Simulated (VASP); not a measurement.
PC2, 3 atoms in the cell. Symmetry: P-3m1, No. 164, trigonal system. The conventional cell has a = 2.858 Å, b = 2.858 Å, c = 3.425 Å, α = 90.00°, β = 90.00°, γ = 120.00°. P (site symmetry -3m) has 6 C at 1.94 Å within 2.6 Å. Within 2.7 Å of C (site symmetry 3m) lie 3 P at 1.94 Å and 6 C at 2.17 to 2.61 Å. The cell was generated, and may not be a known phase.

* Program: VASP 6.6.1
* Task: single point
* Functional: PBE
* Dispersion: D3(BJ)
* Potentials or basis: VASP PAW PBE potentials, release 64 (P, C)
* Cutoff: 600 eV
* k mesh: 18 × 18 × 14
* Occupations: gaussian, width 0.1 eV
* Spin: no spin polarisation
* Dipole correction: no
* Further INCAR settings: ALGO = Normal; EDIFF = 1e-06; NBANDS = 14

Potentials or basis: VASP PAW PBE potentials, release 64 (P, C).

Run with:

```bash
$ cat potpaw_PBE.64/P/POTCAR potpaw_PBE.64/C/POTCAR > POTCAR
$ mpirun -np 1 vasp_std > vasp.out
```

Hardware: 1 thread of Intel Xeon 8481C, on a shared host.

**Question.** How long does it take, and how much memory?

**Answer.** Run time: 120 s on 1 thread of Intel Xeon 8481C, on a shared host, peak memory 0.29 GiB. Counts: scf iterations 12, k points 458.
